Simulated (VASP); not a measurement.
# Tb4WO: single point with PBE

The system is Tb4WO.

```
CELL_PARAMETERS angstrom
6.83499 0.00000 0.00000
-3.41749 5.91927 0.00000
0.00000 0.00000 5.25461
ATOMIC_POSITIONS crystal
Tb 0.82813 0.17187 0.50000
Tb 0.82813 0.65627 0.50000
Tb 0.34373 0.17187 0.50000
Tb 0.33333 0.66667 0.00000
W 0.33333 0.66667 0.50000
O 0.00000 0.00000 0.50000
```

The cell was built from a structure type or drawn by symmetry, and may not be a known phase.

```
Program             : VASP 6.6.1
Task                : single point
Functional          : PBE
Potentials or basis : VASP PAW PBE potentials, release 64 (Tb_3, W_sv, O), 4f in core
Cutoff              : 600 eV
k mesh              : 4 × 4 × 3
Occupations         : gaussian, width 0.2 eV
Spin                : no spin polarisation
```

```json
{"Pressure": "0.5 GPa", "Largest force": "0.270 eV/Å", "Band gap on the k mesh": "zero (bands 28 and 29 overlap by 0.26 eV)"}
```

Forces on the atoms (eV/Å):
```
Tb  -0.234  0.135  0.000
Tb   0.000 -0.270  0.000
Tb   0.234  0.135  0.000
Tb   0.000  0.000  0.000
W    0.000  0.000  0.000
O    0.000  0.000  0.000
```

Stress tensor (GPa, compression positive):
```
0.61 0.00 0.00
0.00 0.61 0.00
0.00 0.00 0.34
```

Levels at points of the mesh, in eV from the Fermi level:
| k point | band 25 | band 26 | band 27 | band 28 | band 29 | band 30 | band 31 | band 32 |
| --- | --- | --- | --- | --- | --- | --- | --- | --- |
| (0.00, 0.00, 0.00) | -1.47 | -1.47 | -1.15 | 0.04 | 0.89 | 0.89 | 1.07 | 1.07 |
| (0.50, 0.00, 0.00) | -1.41 | -0.73 | -0.60 | -0.33 | -0.22 | 0.15 | 0.58 | 0.78 |

It took 96 s on 1 thread of Intel(R) Xeon(R) Platinum 8488C (Sapphire Rapids), with other jobs on the host, peak memory 0.37 GiB.

Caveat: the k points lie up to 0.40 Å⁻¹ apart; spin-orbit coupling is left out, which moves the levels of the heavy elements; the 4f electrons are frozen in the core, so they carry no moment and show no levels; the run has no spin polarisation. With open d or f shells a metallic result of PBE can be an artefact of self-interaction; +U or a hybrid may open a gap.
